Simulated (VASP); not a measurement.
## AlCo: single point with PBE

AlCo:

```xyz
2
Lattice="2.8519 0.0000 0.0000 0.0000 2.8519 0.0000 0.0000 0.0000 2.8519" Properties=species:S:1:pos:R:3 pbc="T T T"
Al    0.0000    0.0000    0.0000
Co    1.4043    1.4043    1.4043
```

This cell differs from its parent crystal: all Co atoms moved +0.037 Å, as atom 2 towards its neighbour atom 1 (Al) at 2.470 Å.

- Program: VASP 6.6.1
- Task: single point
- Functional: PBE
- Potentials or basis: VASP PAW PBE potentials, release 64 (Al, Co)
- Cutoff: 520 eV
- k mesh: 22 × 22 × 22
- Occupations: gaussian, width 0.15 eV
- Spin: no spin polarisation

The pressure is -0.2 GPa and the largest force is 0.274 eV/Å. The band gap on the k mesh is zero (bands 6 and 7 overlap by 2.63 eV).

Forces in eV/Å, atoms in the order of the input:
```
Al  -0.158 -0.158 -0.158
Co   0.158  0.158  0.158
```

Stress tensor (GPa, compression positive):
```
-0.20  0.08  0.08
 0.08 -0.20  0.08
 0.08  0.08 -0.20
```

Levels at points of the mesh, in eV from the Fermi level:
```csv
k point,band 3,band 4,band 5,band 6,band 7,band 8,band 9,band 10
"(0.00, 0.00, 0.00)",-2.94,-0.83,-0.83,-0.83,5.97,5.97,5.97,8.74
"(0.50, 0.00, 0.00)",-2.35,-1.70,-1.70,-0.72,0.19,8.41,10.61,10.61
"(0.50, 0.50, 0.00)",-2.66,-2.65,-1.49,-1.49,-0.23,2.43,3.45,12.74
"(0.50, 0.50, 0.50)",-3.92,-0.19,-0.19,2.40,2.40,2.40,4.09,5.32
```

Wall time 2.4 min on 1 thread of Intel(R) Xeon(R) Platinum 8488C (Sapphire Rapids) (shared host), peak memory 0.43 GiB.

Caveat: the cell differs from its parent crystal (all Co atoms moved +0.037 Å, as atom 2 towards its neighbour atom 1 (Al) at 2.470 Å); the run has no spin polarisation. Spin polarisation is off, so any magnetic state and its effect on volume and gap are missing.
